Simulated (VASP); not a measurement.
A run of VASP 6.6.1 is set up as follows.

Contents of INCAR:

```
  ALGO = Normal
  EDIFF = 1E-6
  ENCUT = 600
  GGA = PS
  GGA_COMPAT = False
  ISIF = 2
  ISMEAR = 0
  ISPIN = 2
  KPAR = 4
  LASPH = True
  LCHARG = False
  LMAXMIX = 4
  LORBIT = 11
  LREAL = False
  LWAVE = False
  MAGMOM = 4.5 0 0 0 0 0 0 0 0 0 0 0 0 0 0 0
  NBANDS = 90
  NELM = 200
  NUPDOWN = 4.5
  PREC = Accurate
  SIGMA = 0.05
```

The input KPOINTS:

```
k-points
0
Gamma
  3 3 3
```

Contents of POSCAR:

```
In3Cu4RuSe8
1.0
   -2.8938000000      2.8938000000      5.8022500000
    2.8938000000     -2.8938000000      5.8022500000
    5.7876000000      5.7876000000    -11.6045000000
Ru In Cu Se
1 3 4 8
Direct
    0.4957987042      0.4957987042      0.0000000000
    0.5022465313      0.5022465313      0.5000000000
    0.2369060756      0.7496873272      0.2433358609
    0.2630156054      0.7502343538      0.7566641391
    0.9979567794      0.9979567794      0.0000000000
    0.0023570062      0.0023570062      0.5000000000
    0.7488313025      0.2382279412      0.2432299933
    0.7517679547      0.2623713160      0.7567700067
    0.3752287355      0.3427440124      0.2320971025
    0.3887551279      0.3480059147      0.7544618219
    0.6553641256      0.1264410548      0.5177695666
    0.6578767875      0.1512385857      0.0179386607
    0.8390822709      0.8798314841      0.2455381781
    0.8785498074      0.9110345305      0.7679028975
    0.1153612643      0.6219994661      0.9820613393
    0.0909019215      0.6198249924      0.4822304334
```

Potentials or basis: VASP PAW PBE potentials, release 64 (Ru_pv, In_d, Cu, Se).

Launch:

```bash
$ cat potpaw_PBE.64/Ru_pv/POTCAR potpaw_PBE.64/In_d/POTCAR potpaw_PBE.64/Cu/POTCAR potpaw_PBE.64/Se/POTCAR > POTCAR
$ mpirun -np 4 vasp_std > vasp.out
```

**Question.** Predict the pressure.

**Answer.** -1.9 GPa.

**Question.** What does it give for the largest force?

**Answer.** 0.534 eV/Å.

Stress tensor (GPa, compression positive):
```
-1.88 -0.07  0.00
-0.07 -1.89  0.00
 0.00  0.00 -2.05
```

Caveat: the PAW data sets were made with another functional, which shifts forces and pressure a little; the total moment is fixed, so each spin has its own Fermi level and the state may be an excited one.

Timing: the PBEsol single point behind this (16 atoms in its input) took 24 min of wall time on 4 MPI ranks of Intel Xeon Platinum 8259CL (Skylake/Cascade Lake). The host was shared with other jobs, which can slow a run.
